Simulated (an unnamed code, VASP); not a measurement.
Zn3Cl2 in VASP and in the unnamed code

INCAR

```
PREC = Accurate
ENCUT = 600
EDIFF = 1E-6
ISMEAR = 0
SIGMA = 0.1
LREAL = F
LASPH = T
NELM = 60
ALGO = Normal
ISIF = 3
LWAVE = F
LCHARG = F
GGA = PE
IBRION = 2
NSW = 90
EDIFFG = -0.04
```

KPOINTS

```
regular mesh
0
Gamma
  6 6 6
```

The input POSCAR:

```
Zn3Cl2
1.0
    1.8108524788      1.0454961661      8.3942198044
   -1.8108524788      1.0454961661      8.3942198044
    0.0000000000     -2.0909923322      8.3942198044
Zn Cl
3 2
Direct
    0.0000000000      0.0000000000      0.0000000000
    0.2095000000      0.2095000000      0.2095000000
    0.7905000000      0.7905000000      0.7905000000
    0.4000000000      0.4000000000      0.4000000000
    0.6000000000      0.6000000000      0.6000000000
```

Input for the unnamed code:

```yaml
crystal:
  lattice:
    - [1.8108524788, 1.0454961661, 8.3942198044]
    - [-1.8108524788, 1.0454961661, 8.3942198044]
    - [0.0, -2.0909923322, 8.3942198044]
  atoms:
    - { symbol: Zn, position: [0.0, 0.0, 0.0] }
    - { symbol: Zn, position: [0.2095, 0.2095, 0.2095] }
    - { symbol: Zn, position: [0.7905, 0.7905, 0.7905] }
    - { symbol: Cl, position: [0.4, 0.4, 0.4] }
    - { symbol: Cl, position: [0.6, 0.6, 0.6] }
basis:
  ecutwfc: 420
kpoints:
  mp_grid: { grid: [6, 6, 6] }
hamiltonian:
  xc: pbe
scf:
  occupations: { method: gaussian, width: 0.1 }
  lower_state_search: "off"
output:
  forces: true
  stress: true
  eigenvalues: true
relax:
  adjacent_minimum: "off"
  f_tol: 0.04
  max_steps: 70
  cell: { stress_tol: 0.4 }
```

Alike in both runs: task relaxation of cell and atoms; functional PBE; k mesh 6 × 6 × 6; occupations gaussian, width 0.1 eV; no spin polarisation.

|  | VASP | unnamed code |
| --- | --- | --- |
| version | VASP 6.6.1 | unnamed code |
| potentials or method | VASP PAW PBE potentials, release 64 (Zn, Cl) | scalar-relativistic, plane waves, PAW |
| plane-wave cutoff (eV) | 600 | 420 |
| valence electrons in the cell | 50 | 50 |

VASP gave:

* relaxed volume (Å³/atom): 20.88
* relaxed length of the cell vector where the two differ most in proportion (Å): 9.061

Task: Estimate the unnamed code's values.

Result: Relaxed volume (Å³/atom): 23.02; relaxed length of the cell vector where the two differ most in proportion (Å): 11.548.

One of these differences is far larger than is usual between the two programs; its cause wasn't traced.

Run times:

- unnamed code: 119 s of wall time on 1 thread of an Intel Xeon Platinum 8259CL (Skylake/Cascade Lake), started by `dft run input.yaml --threads 1 --pin off --max-ram 2560MiB --backend cpu --events-out ev --progress --plain --runs-dir out`.

Each run was timed once on a shared host, so it is rough. The unnamed code's time covers its whole relaxation, of 14 steps. The unnamed code was a development build.
